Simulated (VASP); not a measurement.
# Si23H4O48 (a cell with a defect) in VASP: notebook

Runs on Si23H4O48 (a cell with a defect). Level: r2SCAN. Tasks: single point.

Program: VASP 6.6.1. These are calculated values, not measurements. Logs are shortened: lines on timing, memory, paths and dates and some standing lists are left out, and cuts for length are marked.

**1. The cell of the first run**

The cell holds a defect, 75 atoms: a = 9.832 Å, b = 9.832 Å, c = 10.818 Å, α = 90.00°, β = 90.00°, γ = 120.00°.

**2. Single point, r2SCAN**

The input, POSCAR:

```
Si23H4O48
1.0
    9.8316000000      0.0000000000      0.0000000000
   -4.9158000000      8.5144150000      0.0000000000
    0.0000000000      0.0000000000     10.8182000000
Si O H
23 48 4
Direct
    0.2668430000      0.0009767400      0.1634700000
    0.0028516000      0.2703680000      0.3357050000
    0.2306050000      0.2354080000      0.0001007300
    0.2653480000      0.9977494000      0.6636500000
    0.9932126000      0.2663560000      0.8350300000
    0.2323110000      0.2285110000      0.5017520000
    0.2682820000      0.5027390000      0.1672110000
    0.9997803800      0.7676140000      0.3331480000
    0.2338640000      0.7330290000      0.9966533000
    0.9989205000      0.7666930000      0.8327140000
    0.2344290000      0.7356140000      0.4976220000
    0.7692410000      0.0042952000      0.1672390000
    0.4984520000      0.2670890000      0.3326380000
    0.7266420000      0.2320240000      0.0002954000
    0.7657180000      0.0012322000      0.6669000000
    0.4945750000      0.2657660000      0.8320270000
    0.7327730000      0.2338080000      0.4992370000
    0.7651740000      0.5008340000      0.1672980000
    0.5011880000      0.7703670000      0.3320530000
    0.7350830000      0.7369020000      0.0012113000
    0.7631940000      0.4995590000      0.6663380000
    0.5046480000      0.7692100000      0.8316280000
    0.7327490000      0.7354920000      0.4996880000
    0.0687650000      0.2066210000      0.4462400000
    0.2961240000      0.3658270000      0.1099080000
    0.1402060000      0.4347450000      0.2786630000
    0.2024600000      0.0698960000      0.0553950000
    0.3623780000      0.2944360000      0.3913610000
    0.4306990000      0.1384180000      0.2213530000
    0.0654320000      0.2098730000      0.9457150000
    0.3038820000      0.3517710000      0.6166480000
    0.1356700000      0.4290170000      0.7780800000
    0.1997120000      0.0574320000      0.5499300000
    0.3584550000      0.2958220000      0.8879650000
    0.4284840000      0.1364520000      0.7217280000
    0.0679010000      0.7063220000      0.4438320000
    0.2991160000      0.8684090000      0.1031500000
    0.1368330000      0.9300380000      0.2735220000
    0.2040780000      0.5698520000      0.0580140000
    0.3639780000      0.7993980000      0.3865800000
    0.4342950000      0.6406840000      0.2215190000
    0.0677460000      0.7049810000      0.9423610000
    0.2993620000      0.8643310000      0.6090240000
    0.1350350000      0.9300380000      0.7738950000
    0.2058530000      0.5699500000      0.5554350000
    0.3593880000      0.7870590000      0.8833780000
    0.4574520000      0.6484340000      0.7143040000
    0.5683340000      0.2046660000      0.4411890000
    0.7907210000      0.3628830000      0.1097040000
    0.6344730000      0.4331810000      0.2768560000
    0.7032200000      0.0691220000      0.0573170000
    0.8658290000      0.2991990000      0.3913950000
    0.9337440000      0.1415760000      0.2241200000
    0.5617480000      0.2046160000      0.9436860000
    0.7914020000      0.3622690000      0.6109670000
    0.6303510000      0.4323090000      0.7751710000
    0.7053660000      0.0690910000      0.5554790000
    0.8539980000      0.2927100000      0.8882170000
    0.9307640000      0.1366270000      0.7244910000
    0.5684650000      0.7078670000      0.4422990000
    0.7990200000      0.8685060000      0.1101390000
    0.6394420000      0.9356300000      0.2772850000
    0.7054800000      0.5714430000      0.0574340000
    0.8637870000      0.7971160000      0.3899890000
    0.9305870000      0.6356190000      0.2243800000
    0.5697540000      0.7090080000      0.9453830000
    0.7944690000      0.8645580000      0.6107280000
    0.6368080000      0.9393260000      0.7782680000
    0.7041320000      0.5699330000      0.5561050000
    0.8633810000      0.7966100000      0.8896810000
    0.9285160000      0.6335080000      0.7246220000
    0.4533200600      0.5677131800      0.7231532400
    0.2297450000      0.3561110000      0.6755540000
    0.3027980000      0.5849670000      0.5956360000
    0.1163320000      0.4796660000      0.7069560000
```

The input, INCAR.step1:

```
SYSTEM = Si23H4O48
  ALGO = Normal
  EDIFF = 1E-4
  ENCUT = 520
  GGA = PE
  ISMEAR = 0
  LASPH = .TRUE.
  LCHARG = .FALSE.
  LREAL = Auto
  LWAVE = .TRUE.
  NBANDS = 235
  NELM = 60
  PREC = Accurate
  SIGMA = 0.02
```

The input, INCAR.step2:

```
SYSTEM = Si23H4O48
  ALGO = Normal
  EDIFF = 1E-7
  ENCUT = 520
  ISIF = 2
  ISMEAR = 0
  ISTART = 1
  LASPH = .TRUE.
  LCHARG = .FALSE.
  LMIXTAU = .TRUE.
  LREAL = Auto
  LWAVE = .FALSE.
  METAGGA = R2SCAN
  NBANDS = 235
  NELM = 60
  PREC = Accurate
  SIGMA = 0.02
```

The input, KPOINTS:

```
k-points
0
G
  1 1 1
  0 0 0
```

Potentials or basis: VASP PAW PBE potentials, release 64 (Si, O, H).

On the command line:

```sh
> cat potpaw_PBE.64/Si/POTCAR potpaw_PBE.64/O/POTCAR potpaw_PBE.64/H/POTCAR > POTCAR
> cp INCAR.step1 INCAR
> mpirun -np 1 vasp_gam > vasp.out
> cp INCAR.step2 INCAR
> mpirun -np 1 vasp_gam > vasp.out
```

OUTCAR:

```text
SYSTEM = Si23H4O48
   EDIFF = 1E-7
   ENCUT = 520
   ISIF = 2
   ISMEAR = 0
   ISTART = 1
   LASPH = .TRUE.
   LREAL = Auto
   METAGGA = R2SCAN
   NELM = 60
   PREC = Accurate

 ion  position               nearest neighbor table
   1  0.267  0.001  0.163-  29 1.62  37 1.62  38 1.63  27 1.63   3 3.06  13 3.07   9 3.07   8 3.08

   2  0.003  0.270  0.336-  26 1.62  52 1.62  24 1.63  53 1.63  17 3.06   7 3.06   6 3.07  12 3.07

   3  0.231  0.235  0.000-  27 1.62  30 1.62  25 1.63  34 1.63   7 3.06  16 3.06   1 3.06   5 3.07
[... 83 lines left out ...]
  70  0.863  0.797  0.890-  10 1.62  20 1.63
  71  0.929  0.634  0.725-  21 1.62  10 1.63
  72  0.453  0.568  0.723-  47 0.78
  73  0.230  0.356  0.676-  31 0.99
  74  0.303  0.585  0.596-  45 0.99
  75  0.116  0.480  0.707-  32 0.99

  LATTYP: Found a hexagonal cell.
 ALAT       =     9.8316000000
 C/A-ratio  =     1.1003498922

  Lattice vectors:

 A1 = (   9.8316000000,   0.0000000000,   0.0000000000)
 A2 = (  -4.9158000000,   8.5144150000,   0.0000000000)
 A3 = (   0.0000000000,   0.0000000000,  10.8182000000)

Analysis of symmetry for initial positions (statically):
=====================================================================
 Subroutine PRICEL returns:
 Original cell was already a primitive cell.

 Routine SETGRP: Setting up the symmetry group for a
 hexagonal supercell.

 Subroutine GETGRP returns: Found  1 space group operations
 (whereof  1 operations were pure point group operations)
 out of a pool of 24 trial point group operations.

The static configuration has the point symmetry C_1 .

Analysis of symmetry for dynamics (positions and initial velocities):
=====================================================================
 Subroutine PRICEL returns:
 Original cell was already a primitive cell.

 Routine SETGRP: Setting up the symmetry group for a
 hexagonal supercell.

 Subroutine GETGRP returns: Found  1 space group operations
 (whereof  1 operations were pure point group operations)
 out of a pool of 24 trial point group operations.

The dynamic configuration has the point symmetry C_1 .

 Subroutine INISYM returns: Found  1 space group operations
 (whereof  1 operations are pure point group operations),
 and found     1 'primitive' translations

----------------------------------------------------------------------------------------

[... 219 lines left out ...]
   NFREE  =      0    steps in history (QN), initial steepest desc. (CG)
   ISIF   =      2    stress and relaxation
   ISYM   =      2    0-nonsym 1-usesym 2-fastsym
   POTIM  = 0.5000    time-step for ionic-motion
   TEBEG  =    0.0;   TEEND  =   0.0 temperature during run
   PSTRESS=    0.0 pullay stress
   NELECT =     384.0000    total number of electrons
   NUPDOWN=      -1.0000    fix difference up-down
   EMIN   =  10.00;   EMAX   =-10.00  energy-range for DOS
   EFERMI =   0.00;   METHOD = LEGACY
   ISMEAR =     0;   SIGMA  =   0.02  broadening in eV -4-tet -1-fermi 0-gaus
   EFERMI_NEDOS =   21; number of points for ismear=-14 and -15
   IALGO  =     38    algorithm
   IMIX   =      4    mixing-type and parameters
     AMIX     =   0.40;   BMIX     =  1.00
     AMIX_MAG =   1.60;   BMIX_MAG =  1.00
  volume/ion in A,a.u.               =      12.07        81.48
  Fermi-wavevector in a.u.,A,eV,Ry     =   1.229912  2.324196 20.581296  1.512683
  Thomas-Fermi vector in A             =   2.364781
   LORBIT       =      0    0 simple, 1 ext, 2 COOP (PROOUT), +10 PAW based schemes
   METAGGA = R2SCAN    functional components
   LHFCALC =     F    Hartree Fock is set to
   AEXX    =    0.0000 exact exchange contribution
   IVDW    =     0    specifies the selected vdW correction
   LEPSILON=     F    determine dielectric tensor
   LRPA    =     F    only Hartree local field effects (RPA)
 non-spin polarized calculation
 Gauss-broadening in eV      SIGMA  =   0.02
  energy-cutoff  :      520.00
  volume of cell :      905.60
 maximum number of plane-waves:     12195
 NGX is ok and might be reduce to    80

 number of electron     384.0000017 magnetization

 Free energy of the ion-electron system (eV)
  ---------------------------------------------------
  ext. energy  EPLUGINS =         0.00000000
  ---------------------------------------------------
  free energy    TOTEN  =      -715.00226603 eV

  energy without entropy =     -715.00226603  energy(sigma->0) =     -715.00226603

 E-fermi :   0.7330     XC(G=0):  -9.7429

 val. band max:        0.6413895649   @ k =   0.0000   0.0000   0.0000
 cond. band min:       7.0134769793   @ k =   0.0000   0.0000   0.0000
 fundamental gap:      6.3720874144
 Fermi energy:         0.7329896705

 k-point     1 :       0.0000    0.0000    0.0000
  band No.  band energies     occupation
      1     -20.1936      2.00000
      2     -19.7429      2.00000
      3     -19.3436      2.00000
      4     -19.3405      2.00000
      5     -19.3179      2.00000
      6     -19.2977      2.00000
[... 196 lines left out ...]
    203      10.1316      0.00000
    204      10.2062      0.00000
 [bands above 204 left out]

------------------------ aborting loop because EDIFF is reached ----------------------------------------

  FORCE on cell =-STRESS in cart. coord.  units (eV):
  Direction    XX          YY          ZZ          XY          YZ          ZX
  --------------------------------------------------------------------------------------
  -------------------------------------------------------------------------------------
  Total      -13.9145942     -1.1404600    -16.9288162     -5.8622126     -2.3945525      0.4757054
  in kB      -24.6176792     -2.0177002    -29.9504362    -10.3714177     -4.2364387      0.8416172
  external PRESSURE =     -18.8619385 kB  Pullay stress =       0.0000000 kB

 VOLUME and BASIS-vectors are now :
 -----------------------------------------------------------------------------
  energy-cutoff  :      520.00
  volume of cell :      905.60
      direct lattice vectors                 reciprocal lattice vectors
     9.831600000  0.000000000  0.000000000     0.101712844  0.058723941  0.000000000
    -4.915800000  8.514415000  0.000000000     0.000000000  0.117447881  0.000000000
     0.000000000  0.000000000 10.818200000     0.000000000  0.000000000  0.092436819

 POSITION                                       TOTAL-FORCE (eV/Angst)
 -----------------------------------------------------------------------------------
      2.61869      0.00832      1.76845         0.030254      0.020462     -0.004267
     -1.30104      2.30203      3.63172        -0.008462      0.038207      0.018781
      1.11000      2.00436      0.00109         0.011051     -0.013277     -0.051019
     -2.29594      8.49525      7.17950         0.052546      0.024945      0.014187
      8.45552      2.26787      9.03352         0.058828      0.010035      0.025726
      1.16067      1.94564      5.42805        -0.016464      0.036986      0.003316
[... 67 lines left out ...]
      0.10141      4.98065      6.44371        -0.293415     -0.108809     -0.171158
     -1.21421      4.08408      7.64799         0.148334     -0.117472      0.241731
 -----------------------------------------------------------------------------------
    total drift:                               -0.021605      0.004154     -0.014736

  FREE ENERGIE OF THE ION-ELECTRON SYSTEM (eV)
  ---------------------------------------------------
  free  energy   TOTEN  =      -715.0022660332 eV

  energy  without entropy=     -715.0022660332  energy(sigma->0) =     -715.00226603
```

It took 26 min on 1 thread of Intel Xeon Platinum 8259CL at 2.50GHz (Skylake/Cascade Lake), shared host; peak memory 1.1 GiB.

Results:

| Property | Result |
| --- | --- |
| Free energy | -715.0023 eV |
| Pressure | -1.9 GPa |
| Largest force | 20.042 eV/Å |
| Band gap on the k mesh | 6.37 eV |

Forces on the atoms (eV/Å):
```
Si    0.030   0.020  -0.004
Si   -0.008   0.038   0.019
Si    0.011  -0.013  -0.051
Si    0.053   0.025   0.014
Si    0.059   0.010   0.026
Si   -0.016   0.037   0.003
Si    0.041  -0.025   0.005
Si   -0.020   0.036  -0.006
Si   -0.049  -0.052   0.026
Si   -0.007   0.023  -0.018
Si   -0.058   0.009  -0.006
Si    0.036   0.014   0.008
Si   -0.033   0.036   0.015
Si   -0.033  -0.023  -0.008
Si    0.057   0.059  -0.031
Si   -0.086   0.124  -0.046
Si   -0.025  -0.019   0.005
Si    0.036  -0.010   0.005
Si   -0.008   0.035  -0.003
Si    0.042  -0.043   0.026
Si   -0.022  -0.043   0.051
Si   -0.187   0.327   0.038
Si    0.011  -0.065  -0.022
O     0.112   0.208  -0.170
O    -0.277  -0.002  -0.136
O     0.134  -0.210  -0.151
O     0.153   0.209   0.154
O     0.132  -0.247   0.121
O    -0.253   0.006   0.141
O     0.096   0.207  -0.154
O    -0.331  -0.267  -0.129
O    -0.284  -0.166  -0.122
O     0.147   0.233   0.182
O     0.113  -0.258   0.192
O    -0.263  -0.021   0.128
O     0.141   0.230  -0.145
O    -0.257  -0.044  -0.136
O     0.138  -0.216  -0.136
O     0.154   0.231   0.119
O     0.121  -0.250   0.163
O    -0.261   0.019   0.151
O     0.124   0.233  -0.154
O    -0.271  -0.038  -0.166
O     0.141  -0.226  -0.138
O     0.222   0.392   0.020
O     0.193  -0.210   0.127
O    -9.006  17.723  -1.788
O     0.117   0.232  -0.138
O    -0.262  -0.013  -0.142
O     0.155  -0.213  -0.153
O     0.141   0.216   0.136
O     0.113  -0.246   0.145
O    -0.259   0.002   0.137
O     0.144   0.209  -0.130
O    -0.237  -0.011  -0.164
O     0.214  -0.220  -0.145
O     0.141   0.205   0.162
O     0.151  -0.226   0.148
O    -0.285   0.016   0.146
O     0.116   0.244  -0.135
O    -0.273  -0.033  -0.159
O     0.136  -0.225  -0.150
O     0.133   0.232   0.140
O     0.110  -0.229   0.146
O    -0.268   0.024   0.141
O     0.068   0.197  -0.279
O    -0.286  -0.023  -0.130
O     0.167  -0.312  -0.143
O     0.130   0.242   0.141
O     0.095  -0.232   0.155
O    -0.249   0.038   0.140
H     9.087 -17.727   2.213
H     0.309   0.044  -0.170
H    -0.293  -0.109  -0.171
H     0.148  -0.117   0.242
```

Stress tensor (GPa, compression positive):
```
-2.46 -1.04  0.08
-1.04 -0.20 -0.42
 0.08 -0.42 -3.00
```

Caveat: the k points lie up to 0.74 Å⁻¹ apart; the PAW data sets were made with another functional, which shifts forces and pressure a little.

[end of part 1 of 2]
